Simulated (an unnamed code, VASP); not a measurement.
## Two plane-wave programs on SrO

```
Sr O
1.0
     0.00000    2.56630    2.56630
     2.56630    0.00000    2.56630
     2.56630    2.56630    0.00000
Sr O
1 1
Direct
  0.50000 0.50000 0.50000
  0.00000 0.00000 0.00000
```

Alike in both runs: task relaxation of cell and atoms; functional B3LYP; k mesh 5 × 5 × 5; occupations fermi-dirac, width 0.05 eV; no spin polarisation.

|  | VASP | unnamed code |
| --- | --- | --- |
| version | VASP 6.6.1 | unnamed code |
| potentials or method | VASP PAW PBE potentials, release 64 (Sr_sv, O) | unnamed-code PAW |
| plane-wave cutoff (eV) | 600 | 420 |
| valence electrons in the cell | 16 | 16 |

```tsv
	VASP	unnamed code	unnamed code less VASP
gap on the k mesh at the Fermi level, each at its own relaxed structure (eV)	5.36	5.40	+0.043
relaxed volume (Å³/atom)	17.67	17.58	-0.082
relaxed length of the cell vector where the two differ most in proportion (Å)	3.683	3.678	-0.0057
```

VASP's potentials were made for PBE, not for B3LYP.

The k mesh is coarse, so the values compare programs but aren't converged. Noted on the unnamed code's run: odd divisions of the mesh miss points on the zone boundary, where band edges often lie, so the gap on the mesh can be too wide; the plane-wave basis is chosen anew once the cell has moved, so the energies of steps on either side of that aren't comparable.

Time and hardware:

- unnamed code: 33 s of wall time on 2 threads of an Intel Xeon Platinum 8488C (Sapphire Rapids), started by `dft run input.yaml --threads 2 --pin off --max-ram 5632MiB --backend cpu --events-out ev --progress --plain --runs-dir out`.

Each time is that of a single run on a shared host, so it is rough. The unnamed code's time covers its whole relaxation, of 7 steps. The unnamed code was a development build.
